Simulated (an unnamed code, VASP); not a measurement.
# SiO2 in VASP and in the unnamed code

```
Si O
1.0
     4.97800    0.00000    0.00000
     0.00000    4.97800    0.00000
     0.00000    0.00000    6.94800
Si O
4 8
Direct
  0.30431 0.30431 0.00000
  0.19569 0.80431 0.25000
  0.69569 0.69569 0.50000
  0.80431 0.19569 0.75000
  0.23685 0.11492 0.18435
  0.38508 0.73685 0.43435
  0.76315 0.88508 0.68435
  0.61492 0.26315 0.93435
  0.73685 0.38508 0.56565
  0.88508 0.76315 0.31565
  0.26315 0.61492 0.06565
  0.11492 0.23685 0.81565
```

Alike in both runs: task electric field gradients; functional r2SCAN; k mesh 5 × 5 × 4; occupations fermi-dirac, width 0.02 eV; no spin polarisation.

|  | VASP | unnamed code |
| --- | --- | --- |
| version | VASP 6.6.1 | unnamed code |
| potentials or method | VASP PAW PBE potentials, release 64 (Si, O) | plane-wave PAW, scalar-relativistic |
| plane-wave cutoff (eV) | 520 | 500 |
| valence electrons in the cell | 64 | 64 |

The unnamed code gave:

| Item | Value |
| --- | --- |
| gap on the k mesh at the Fermi level (eV) | 6.26 |
| pressure (GPa) | -3.8 |
| traceless stress, the component that is largest in VASP (GPa) | -0.51 |
| rms of the force components (eV/Å) | 0.147 |
| size of Vzz on the site where it differs most (V/Å²) | 96.9 |

Question: Estimate VASP's values.

Answer: gap on the k mesh at the Fermi level (eV): 6.26; pressure (GPa): -3.4; traceless stress, the component that is largest in VASP (GPa): -0.54; rms of the force components (eV/Å): 0.140; size of Vzz on the site where it differs most (V/Å²): 88.9.

VASP's potentials were made for PBE, not for r2SCAN. Atom by atom the forces differ by 0.012 eV/Å (rms over components).

How long it took:

- unnamed code: 21 s of wall time on 1 thread of an Intel Xeon Platinum 8488C (Sapphire Rapids), started by `dft run input.yaml --threads 1 --pin off --max-ram 3072MiB --backend cpu --events-out ev --progress --plain --runs-dir out`.

Each run was timed once on a shared host, so it is rough. A time includes anything else that the run computed. The unnamed code was a development build.
